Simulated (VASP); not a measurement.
HfO2:

```xyz
3
Lattice="3.6169 0.0000 0.0000 1.8084 3.1323 0.0000 1.8084 1.0441 2.9531" Properties=species:S:1:pos:R:3 pbc="T T T"
Hf    0.0000    0.0000    0.0000
O     1.8084    1.0441    0.7383
O     5.4253    3.1323    2.2149
```

Program: VASP 6.6.1. Alike in all runs: task single point; potentials or basis VASP PAW PBE potentials, release 64 (Hf_pv, O); no spin polarisation; cell as given; k mesh 4 × 4 × 4; smearing gaussian 0.01 eV.

Problem. Order these runs on this cell by their band gap on the k mesh, lowest first.
A. level HSE06; cutoff (eV) 520; grid for exact exchange (PRECFOCK) Normal; share of exact exchange 0.25; screening parameter 0.2079 1/Å
B. level PBE0; cutoff (eV) 520; grid for exact exchange (PRECFOCK) Normal; share of exact exchange 0.25
C. level PBE; cutoff (eV) 600

Solution. C (3.73 eV), A (5.26 eV), B (6.04 eV).

Caveats: all runs use coarse meshes; spin-orbit coupling is left out, which moves the levels of the heavy elements.

A k mesh can miss the band edges.

Wall time of the runs with 3 atoms in the input: PBE single point, 7.4 s; PBE0 single point, 11 min; HSE06 single point, 11 min. They ran on one MPI rank of AMD EPYC 7R13 (Zen 3). The times give a sense of scale, and aren't a controlled comparison. The hosts were shared with other jobs, which can slow a run.
